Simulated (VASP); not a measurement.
# HOs (P-6m2) in VASP: single point with PBE

Aim: the single point of HOs with PBE.

Program: VASP 6.6.1. These are calculated values, not measurements. Logs are shortened: lines on timing, memory, paths and dates and some standing lists are left out, and cuts for length are marked.

## Step 1: The cell of the first run

It takes space group P-6m2 (No. 187, hexagonal). The conventional cell has a = 2.721 Å, b = 2.721 Å, c = 2.771 Å, α = 90.00°, β = 90.00°, γ = 120.00°. Within 2.8 Å of H (site symmetry -6m2) lie 6 Os at 2.09 Å and 8 H at 2.72 to 2.77 Å. Os (site symmetry -6m2) has 6 H at 2.09 Å and 8 Os at 2.72 to 2.77 Å within 2.8 Å.

## Step 2: Single point, PBE

File INCAR:

```
SYSTEM = HOs
PREC = Accurate ; ENCUT = 600
EDIFF = 1E-6 ; ISMEAR = -1
SIGMA = 0.1 ; LREAL = .FALSE.
LASPH = .TRUE. ; NELM = 120
ALGO = Normal ; ISIF = 2
LWAVE = .FALSE. ; LCHARG = .TRUE.
GGA = PE ; LELF = .TRUE.
LVHAR = .TRUE. ; NBANDS = 12
GGA_COMPAT = .FALSE.
```

File KPOINTS:

```
regular mesh
0
G
  24 24 20
  0 0 0
```

File POSCAR:

```
HOs
1.0
    2.7211767084      0.0000000000      0.0000000000
   -1.3605883542      2.3566081577      0.0000000000
    0.0000000000      0.0000000000      2.7711421080
H Os
1 1
Direct
    0.0000000000      0.0000000000      0.0000000000
    0.6666666667      0.3333333333      0.5000000000
```

Potentials or basis: VASP PAW PBE potentials, release 64 (H, Os).

Launch:

```console
cat potpaw_PBE.64/H/POTCAR potpaw_PBE.64/Os/POTCAR > POTCAR
mpirun -np 1 vasp_std > vasp.out
```

OUTCAR:

```text
SYSTEM = HOs
   PREC = Accurate
   ENCUT = 600
   EDIFF = 1E-6
   ISMEAR = -1
   LREAL = .FALSE.
   LASPH = .TRUE.
   NELM = 120
   ISIF = 2
   GGA = PE

 ion  position               nearest neighbor table
   1  0.000  0.000  0.000-   2 2.09   2 2.09   2 2.09   2 2.09   2 2.09   2 2.09
   2  0.667  0.333  0.500-   1 2.09   1 2.09   1 2.09   1 2.09   1 2.09   1 2.09

  LATTYP: Found a hexagonal cell.
 ALAT       =     2.7211767084
 C/A-ratio  =     1.0183616887

  Lattice vectors:

 A1 = (   2.7211767084,   0.0000000000,   0.0000000000)
 A2 = (  -1.3605883542,   2.3566081577,   0.0000000000)
 A3 = (   0.0000000000,   0.0000000000,   2.7711421080)

Analysis of symmetry for initial positions (statically):
=====================================================================
 Subroutine PRICEL returns:
 Original cell was already a primitive cell.

 Routine SETGRP: Setting up the symmetry group for a
 hexagonal supercell.

 Subroutine GETGRP returns: Found 12 space group operations
 (whereof 12 operations were pure point group operations)
 out of a pool of 24 trial point group operations.

The static configuration has the point symmetry D_3h.

Analysis of symmetry for dynamics (positions and initial velocities):
=====================================================================
 Subroutine PRICEL returns:
 Original cell was already a primitive cell.

 Routine SETGRP: Setting up the symmetry group for a
 hexagonal supercell.

 Subroutine GETGRP returns: Found 12 space group operations
 (whereof 12 operations were pure point group operations)
 out of a pool of 24 trial point group operations.

The dynamic configuration has the point symmetry D_3h.

 Subroutine INISYM returns: Found 12 space group operations
 (whereof 12 operations are pure point group operations),
 and found     1 'primitive' translations

----------------------------------------------------------------------------------------

                                     Primitive cell

  volume of cell :      17.7706

  direct lattice vectors                    reciprocal lattice vectors
     2.721176708  0.000000000  0.000000000     0.367488079  0.212169341  0.000000000
    -1.360588354  2.356608158  0.000000000     0.000000000  0.424338682  0.000000000
     0.000000000  0.000000000  2.771142108     0.000000000  0.000000000  0.360862042

  length of vectors
     2.721176708  2.721176708  2.771142108     0.424338682  0.424338682  0.360862042

  position of ions in fractional coordinates (direct lattice)
     0.000000000  0.000000000  0.000000000
     0.666666667  0.333333333  0.500000000

  ion indices of the primitive-cell ions
   primitive index   ion index
                 1           1
                 2           2

----------------------------------------------------------------------------------------

 KPOINTS: regular mesh

Automatic generation of k-mesh.
 Grid dimensions read from file:
 generate k-points for:   24   24   20

 Generating k-lattice:

  Cartesian coordinates                     Fractional coordinates (reciprocal lattice)
     0.015312003  0.008840389  0.000000000     0.041666667  0.000000000  0.000000000
     0.000000000  0.017680778  0.000000000     0.000000000  0.041666667  0.000000000
     0.000000000  0.000000000  0.018043102     0.000000000  0.000000000  0.050000000

  Length of vectors
     0.017680778  0.017680778  0.018043102

  Shift w.r.t. Gamma in fractional coordinates (k-lattice)
     0.000000000  0.000000000  0.000000000

 Subroutine IBZKPT returns following result:
 ===========================================

 Found    671 irreducible k-points:

 Following reciprocal coordinates:
            Coordinates               Weight
  0.000000  0.000000  0.000000      1.000000
  0.041667  0.000000  0.000000      6.000000
  0.083333  0.000000  0.000000      6.000000
  0.125000  0.000000  0.000000      6.000000
  0.166667  0.000000  0.000000      6.000000
  0.208333  0.000000  0.000000      6.000000
[... 16 lines left out ...]
  0.416667  0.041667  0.000000     12.000000
  0.458333  0.041667  0.000000     12.000000
 [... further k-points ...]
   k-points           NKPTS =    671   k-points in BZ     NKDIM =    671   number of bands    NBANDS=     12
   number of dos      NEDOS =    301   number of ions     NIONS =      2
   total plane-waves  NPLWV =  13824
   dimension x,y,z NGX =    24 NGY =   24 NGZ =   24
   dimension x,y,z NGXF=    48 NGYF=   48 NGZF=   48
   ions per type =               1   1
   NGX,Y,Z   is equivalent  to a cutoff of  14.66, 14.66, 14.40 a.u.
   NGXF,Y,Z  is equivalent  to a cutoff of  29.32, 29.32, 28.80 a.u.
 SYSTEM =  HOs
   PREC   = accura    normal or accurate (medium, high low for compatibility)
   ISTART =      0    job   : 0-new  1-cont  2-samecut
   ICHARG =      2    charge: 1-file 2-atom 10-const
   ISPIN  =      1    spin polarized calculation?
   LNONCOLLINEAR =      F non collinear calculations
   LSORBIT =      F    spin-orbit coupling
   LASPH  =      T    aspherical Exc in radial PAW
   ENCUT  =  600.0 eV  44.10 Ry    6.64 a.u.   5.43  5.43  5.53*2*pi/ulx,y,z
   NELM   =    120;   NELMIN=  2; NELMDL= -5     # of ELM steps
   EDIFF  = 0.1E-05   stopping-criterion for ELM
   LREAL  =      F    real-space projection
   EDIFFG = 0.1E-04   stopping-criterion for IOM
   NSW    =      0    number of steps for IOM
   IBRION =     -1    ionic relax: 0-MD 1-quasi-New 2-CG
   NFREE  =      0    steps in history (QN), initial steepest desc. (CG)
   ISIF   =      2    stress and relaxation
   ISYM   =      2    0-nonsym 1-usesym 2-fastsym
   POTIM  = 0.5000    time-step for ionic-motion
   TEBEG  =    0.0;   TEEND  =   0.0 temperature during run
   PSTRESS=    0.0 pullay stress
   NELECT =       9.0000    total number of electrons
   NUPDOWN=      -1.0000    fix difference up-down
   EMIN   =  10.00;   EMAX   =-10.00  energy-range for DOS
   EFERMI =   0.00;   METHOD = LEGACY
   ISMEAR =    -1;   SIGMA  =   0.10  broadening in eV -4-tet -1-fermi 0-gaus
   EFERMI_NEDOS =   21; number of points for ismear=-14 and -15
   IALGO  =     38    algorithm
   IMIX   =      4    mixing-type and parameters
     AMIX     =   0.40;   BMIX     =  1.00
     AMIX_MAG =   1.60;   BMIX_MAG =  1.00
  volume/ion in A,a.u.               =       8.89        59.96
  Fermi-wavevector in a.u.,A,eV,Ry     =   1.304932  2.465965 23.168663  1.702849
  Thomas-Fermi vector in A             =   2.435835
   LORBIT       =      0    0 simple, 1 ext, 2 COOP (PROOUT), +10 PAW based schemes
   GGA     = PE    functional components
   LHFCALC =     F    Hartree Fock is set to
   AEXX    =    0.0000 exact exchange contribution
   IVDW    =     0    specifies the selected vdW correction
   LEPSILON=     F    determine dielectric tensor
   LRPA    =     F    only Hartree local field effects (RPA)
 non-spin polarized calculation
  energy-cutoff  :      600.00
  volume of cell :       17.77
 maximum number of plane-waves:       623
 NGX is ok and might be reduce to    24

 number of electron       9.0000000 magnetization

 Free energy of the ion-electron system (eV)
  ---------------------------------------------------
  ext. energy  EPLUGINS =         0.00000000
  ---------------------------------------------------
  free energy    TOTEN  =       -13.16056127 eV

  energy without entropy =      -13.11524636  energy(sigma->0) =      -13.13790381

 E-fermi :   7.6074     XC(G=0): -13.2073

 val. band max:        7.5996332083   @ k =   0.2083   0.2083   0.3500
 cond. band min:       7.6115193740   @ k =   0.1250   0.0000   0.5000
 fundamental gap:      0.0118861657
 Fermi energy:         7.6073992382

 k-point     1 :       0.0000    0.0000    0.0000
  band No.  band energies     occupation
      1      -4.4795      2.00000
      2       2.0626      2.00000
      3       5.0595      2.00000
      4       5.0595      2.00000
      5       9.2815      0.00000
      6       9.2815      0.00000
      7      15.7783      0.00000
      8      18.2850      0.00000
      9      24.2869      0.00000
     10      26.8392      0.00000
     11      26.8392      0.00000
     12      32.0744      0.00000

 k-point     2 :       0.0417    0.0000    0.0000
  band No.  band energies     occupation
      1      -4.4200      2.00000
      2       2.1020      2.00000
      3       4.9854      2.00000
      4       5.1216      2.00000
      5       9.1795      0.00000
      6       9.2675      0.00000
      7      15.8013      0.00000
      8      18.4499      0.00000
      9      24.1193      0.00000
     10      26.6088      0.00000
     11      26.8503      0.00000
     12      32.1743      0.00000

 k-point     3 :       0.0833    0.0000    0.0000
  band No.  band energies     occupation
      1      -4.2443      2.00000
      2       2.2161      2.00000
      3       4.7799      2.00000
      4       5.3062      2.00000
      5       8.8977      0.00000
      6       9.2265      0.00000
      7      15.8358      0.00000
      8      18.9179      0.00000
      9      23.7065      0.00000
     10      26.0269      0.00000
     11      26.8707      0.00000
     12      32.4453      0.00000

 k-point     4 :       0.1250    0.0000    0.0000
  band No.  band energies     occupation
      1      -3.9603      2.00000
      2       2.3913      2.00000
      3       4.4897      2.00000
      4       5.6092      2.00000
      5       8.4922      0.00029
      6       9.1619      0.00000
      7      15.7978      0.00000
      8      19.6255      0.00000
      9      23.2041      0.00000
     10      25.2671      0.00000
     11      26.9343      0.00000
     12      32.7508      0.00000

 k-point     5 :       0.1667    0.0000    0.0000
  band No.  band energies     occupation
      1      -3.5813      2.00000
      2       2.5938      2.00000
      3       4.1857      2.00000
      4       6.0233      2.00000
      5       8.0230      0.03086
      6       9.0789      0.00000
      7      15.6083      0.00000
      8      20.4982      0.00000
      9      22.7051      0.00000
     10      24.4340      0.00000
     11      27.1320      0.00000
     12      32.8115      0.00000
[... 228 lines left out ...]
      1      -1.3405      2.00000
      2       2.5300      2.00000
      3       4.3088      2.00000
      4       6.1426      2.00000
      5       8.6112      0.00009
      6       8.8610      0.00001
      7      13.8577      0.00000
      8      19.5659      0.00000
      9      21.3259      0.00000
     10      24.5575      0.00000
     11      26.5287      0.00000
     12      32.4568      0.00000

 k-point    22 :       0.3750    0.0417    0.0000
  band No.  band energies     occupation
      1      -0.9760      2.00000
      2       2.6113      2.00000
      3       4.2988      2.00000
      4       5.8947      2.00000
      5       8.5400      0.00018
      6       9.4798      0.00000
      7      13.7927      0.00000
      8      18.8953      0.00000
      9      20.6533      0.00000
     10      25.0178      0.00000
     11      25.7342      0.00000
     12      32.9937      0.00000

 k-point    23 :       0.4167    0.0417    0.0000
  band No.  band energies     occupation
      1      -0.7409      2.00000
      2       2.8277      2.00000
      3       4.1388      2.00000
      4       5.7262      2.00000
      5       8.4902      0.00029
      6       9.9741      0.00000
      7      13.8864      0.00000
      8      18.3168      0.00000
      9      20.1074      0.00000
     10      25.1480      0.00000
     11      25.2781      0.00000
     12      33.3995      0.00000

 k-point    24 :       0.4583    0.0417    0.0000
  band No.  band energies     occupation
      1      -0.6314      2.00000
      2       3.0769      2.00000
      3       3.9216      2.00000
      4       5.6411      2.00000
      5       8.4645      0.00038
      6      10.2563      0.00000
      7      14.0060      0.00000
      8      17.9621      0.00000
      9      19.7909      0.00000
     10      24.8446      0.00000
     11      25.3898      0.00000
     12      33.1819      0.00000

 [... further k-points ...]
[... 5 lines left out ...]
  --------------------------------------------------------------------------------------
  -------------------------------------------------------------------------------------
  Total        0.0600813      0.0600813      0.1356373     -0.0000000      0.0000000      0.0000000
  in kB        5.4168551      5.4168551     12.2288803     -0.0000000      0.0000000      0.0000000
  external PRESSURE =       7.6875302 kB  Pullay stress =       0.0000000 kB

 VOLUME and BASIS-vectors are now :
 -----------------------------------------------------------------------------
  energy-cutoff  :      600.00
  volume of cell :       17.77
      direct lattice vectors                 reciprocal lattice vectors
     2.721176708  0.000000000  0.000000000     0.367488079  0.212169341  0.000000000
    -1.360588354  2.356608158  0.000000000     0.000000000  0.424338682  0.000000000
     0.000000000  0.000000000  2.771142108     0.000000000  0.000000000  0.360862042

 POSITION                                       TOTAL-FORCE (eV/Angst)
 -----------------------------------------------------------------------------------
      0.00000      0.00000      0.00000         0.000000      0.000000      0.000000
      1.36059      0.78554      1.38557        -0.000000      0.000000      0.000000
 -----------------------------------------------------------------------------------
    total drift:                               -0.000000      0.000000      0.000000

  FREE ENERGIE OF THE ION-ELECTRON SYSTEM (eV)
  ---------------------------------------------------
  free  energy   TOTEN  =       -13.1605612692 eV

  energy  without entropy=      -13.1152463550  energy(sigma->0) =      -13.13790381
```

Wall time 78 s (1 thread of Intel Xeon (Emerald Rapids), shared host); peak memory 0.3 GiB.

What came out:

| Property | Result |
| --- | --- |
| Free energy | -13.1606 eV |
| Pressure | 0.8 GPa |
| Band gap on the k mesh | zero (an odd number of electrons rules out a gap without spin polarisation) |

Caveat: spin-orbit coupling is left out, which moves the levels of the heavy elements; an odd number of electrons without spin polarisation forces a metal; a magnetic or distorted state may lie lower.
